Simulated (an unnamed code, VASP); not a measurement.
One calculation of Ba2Al, two programs

```
Ba Al
1.0
    -4.18509    4.18509    3.87981
     4.18509   -4.18509    3.87981
     4.18509    4.18509   -3.87981
Ba Al
4 2
Direct
  0.69877 0.19877 0.89754
  0.19877 0.30123 0.50000
  0.30123 0.80123 0.10246
  0.80123 0.69877 0.50000
  0.25000 0.25000 0.00000
  0.75000 0.75000 0.00000
```

Alike in both runs: functional PBE; k mesh 4 × 4 × 4; occupations gaussian, width 0.1 eV; no spin polarisation.

The unnamed code relaxed the structure, and its values are those at the end. VASP's run is a single point on that final structure, the one shown.

|  | VASP | unnamed code |
| --- | --- | --- |
| version | VASP 6.6.1 | unnamed code |
| potentials or method | VASP PAW PBE potentials, release 64 (Ba_sv, Al) | scalar-relativistic, plane waves, PAW |
| plane-wave cutoff (eV) | 520 | 420 |
| valence electrons in the cell | 46 | 46 |

The unnamed code gave:

```
gap on the k mesh at the Fermi level (eV) : none
pressure (GPa)                            : 0.1
rms of the force components (eV/Å)        : 0.002
```

**Question.** Estimate VASP's values.

**Answer.** gap on the k mesh at the Fermi level (eV): none; pressure (GPa): 0.3; rms of the force components (eV/Å): 0.009.

A gap of «none» marks a metal or a gap that the smearing closes.

Spin-orbit coupling is off throughout.

How long it took:

- unnamed code: 40 s of wall time on 1 thread of an Intel Xeon Platinum 8488C (Sapphire Rapids), started by `dft run input.yaml --threads 1 --pin off --max-ram 2560MiB --backend cpu --events-out ev --progress --plain --runs-dir out`.

Each time is that of a single run on a host shared with other jobs, which can slow it. The unnamed code's time covers its whole relaxation, of 8 steps. The unnamed code was a development build.
